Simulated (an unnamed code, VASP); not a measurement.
## One calculation of ScAl3N4, two programs

```
Sc Al N
1.0
    -3.22663    0.00000    0.00000
     0.00000    5.62974    0.00025
     1.61331   -2.81509   -5.09411
Sc Al N
1 3 4
Direct
  0.00483 0.33507 0.00967
  0.50033 0.83678 0.00066
  0.75334 0.41674 0.50668
  0.24567 0.91636 0.49134
  0.80004 0.13062 0.60008
  0.30649 0.64330 0.61298
  0.56789 0.21408 0.13577
  0.05741 0.74305 0.11483
```

Alike in both runs: functional PBE; k mesh 6 × 6 × 6; occupations gaussian, width 0.1 eV; no spin polarisation.

The unnamed code relaxed the structure, and its values are those at the end. VASP's run is a single point on that final structure, the one shown.

|  | VASP | unnamed code |
| --- | --- | --- |
| version | VASP 6.6.1 | unnamed code |
| potentials or method | VASP PAW PBE potentials, release 64 (Sc_sv, Al, N) | scalar-relativistic, plane waves, PAW |
| plane-wave cutoff (eV) | 600 | 420 |
| valence electrons in the cell | 40 | 40 |

```tsv
	VASP	unnamed code	unnamed code less VASP
gap on the k mesh at the Fermi level (eV)	3.59	3.58	-0.010
least direct gap on the mesh (eV)	3.70	3.69	-0.010
pressure (GPa)	0.1	0.1	0.00
rms of the force components (eV/Å)	0.023	0.005	-0.0185
```

With one functional, cell and mesh, what is left measures potentials, basis and numerics.

Time and hardware:

- unnamed code: 26 s of wall time on 4 threads of an Intel Xeon Platinum 8488C (Sapphire Rapids), started by `dft run input.yaml --threads 4 --pin off --max-ram 12288MiB --backend cpu --events-out ev --progress --plain --runs-dir out`.

Each run was timed once on a shared host, so it is rough. The unnamed code's time covers its whole relaxation, of 6 steps. The unnamed code was a development build. These times show the scale of the cost.
